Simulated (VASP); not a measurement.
# Li2SiN3: single point with PBE

Li2SiN3:

```
CELL_PARAMETERS angstrom
3.74891 0.00000 0.00000
0.00000 3.74891 0.00000
0.00000 0.00000 3.91625
ATOMIC_POSITIONS crystal
Li 0.50000 0.00000 0.50000
Li 0.00000 0.50000 0.50000
Si 0.00000 0.00000 0.00000
N 0.50000 0.00000 0.00000
N 0.00000 0.50000 0.00000
N 0.00000 0.00000 0.50000
```

The cell was generated, and may not be a known phase.

```
Program             : VASP 6.6.1
Task                : single point
Functional          : PBE
Potentials or basis : VASP PAW PBE potentials, release 64 (Li_sv, Si, N)
Cutoff              : 750 eV
k mesh              : 4 × 4 × 4
Occupations         : gaussian, width 0.2 eV
Spin                : no spin polarisation
```

```yaml
Pressure: -0.4 GPa
Band_gap_on_the_k_mesh: zero (an odd number of electrons rules out a gap without spin polarisation)
```

Stress tensor (GPa, compression positive):
```
-0.28  0.00  0.00
 0.00 -0.28  0.00
 0.00  0.00 -0.49
```

Levels at points of the mesh, in eV from the Fermi level:
```tsv
k point	band 8	band 9	band 10	band 11	band 12	band 13	band 14	band 15	band 16	band 17
(0.00, 0.00, 0.00)	-6.12	-0.94	-0.88	-0.88	0.06	0.34	0.34	2.99	6.00	9.97
(0.50, 0.00, 0.00)	-4.65	-2.40	-2.13	-1.23	-0.69	-0.39	-0.27	6.84	7.05	10.28
(0.50, 0.50, 0.00)	-4.17	-2.26	-2.26	-1.21	-1.11	-1.11	1.78	5.35	9.83	10.30
(0.00, 0.00, 0.50)	-4.09	-2.42	-2.42	-2.20	-0.44	0.43	0.43	6.47	7.37	10.19
(0.50, 0.00, 0.50)	-3.84	-2.19	-1.28	-1.10	-1.05	-1.04	1.04	6.52	8.83	9.14
(0.50, 0.50, 0.50)	-3.41	-3.41	-1.16	-0.99	1.11	1.11	1.83	3.05	7.58	8.90
```

Wall time 46 s on 1 thread of Intel Xeon 8481C, with other jobs on the host, peak memory 0.21 GiB.

Caveat: the k points lie up to 0.42 Å⁻¹ apart, too coarse for converged energies and pressures of a metal; an odd number of electrons without spin polarisation forces a metal; a magnetic or distorted state may lie lower.
